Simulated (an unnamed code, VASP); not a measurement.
Two plane-wave programs on SbSe

```
CELL_PARAMETERS angstrom
1.95550 1.12901 3.94548
-1.95550 1.12901 3.94548
0.00000 -2.25802 3.94548
ATOMIC_POSITIONS crystal
Sb 0.25001 0.25001 0.25001
Se 0.74999 0.74999 0.74999
```

Alike in both runs: functional PBE; k mesh 15 × 15 × 15; occupations gaussian, width 0.1 eV; no spin polarisation.

The unnamed code relaxed the structure, and its values are those at the end. VASP's run is a single point on that final structure, the one shown.

```csv
,VASP,unnamed code
version,VASP 6.6.1,unnamed code
potentials or method,"VASP PAW PBE potentials, release 64 (Sb, Se), cutoff 500 eV","scalar-relativistic, plane waves, PAW"
valence electrons in the cell,11,31
```

|  | VASP | unnamed code | unnamed code less VASP |
| --- | --- | --- | --- |
| gap on the k mesh at the Fermi level (eV) | none | none | - |
| pressure (GPa) | -0.1 | 0.1 | +0.12 |

A gap of «none» marks a metal or a gap that the smearing closes. VASP's potentials hold 11 valence electrons a cell and the unnamed code's 31, so a difference there can come from the potentials and not from the codes.

Neither program's run includes spin-orbit coupling.
